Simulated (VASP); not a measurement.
Cr: single point with r2SCAN

Cr:

```
Cr
1.0
    -1.42861    1.42861    1.42861
     1.42861   -1.42861    1.42861
     1.42861    1.42861   -1.42861
Cr
1
Direct
  0.00000 0.00000 0.00000
```

```
Program             : VASP 6.6.1
Task                : single point
Functional          : r2SCAN
Potentials or basis : VASP PAW PBE potentials, release 64 (Cr_pv)
Cutoff              : 550 eV
k mesh              : 20 × 20 × 20
Occupations         : gaussian, width 0.1 eV
Spin                : no spin polarisation
```

The pressure is -7.1 GPa. The band gap on the k mesh is zero (bands 6 and 7 overlap by 3.41 eV).

Levels at points of the mesh, in eV from the Fermi level:
| k point | band 4 | band 5 | band 6 | band 7 | band 8 | band 9 |
| --- | --- | --- | --- | --- | --- | --- |
| (0.00, 0.00, 0.00) | -8.40 | -0.96 | -0.96 | -0.96 | 1.38 | 1.38 |
| (0.50, 0.00, 0.00) | -4.62 | -2.57 | 0.91 | 1.30 | 1.73 | 2.84 |
| (0.50, 0.50, 0.50) | -4.35 | -4.35 | 2.44 | 2.44 | 2.44 | 3.07 |

Run time: 2.7 min on 1 thread of Intel(R) Xeon(R) Processor (Emerald Rapids), on a shared host, peak memory 0.16 GiB.

Caveat: the cell stands under tension; the PAW data sets were made with another functional, which shifts forces and pressure a little; the run has no spin polarisation. Spin polarisation is off, so any magnetic state and its effect on volume and gap are missing.
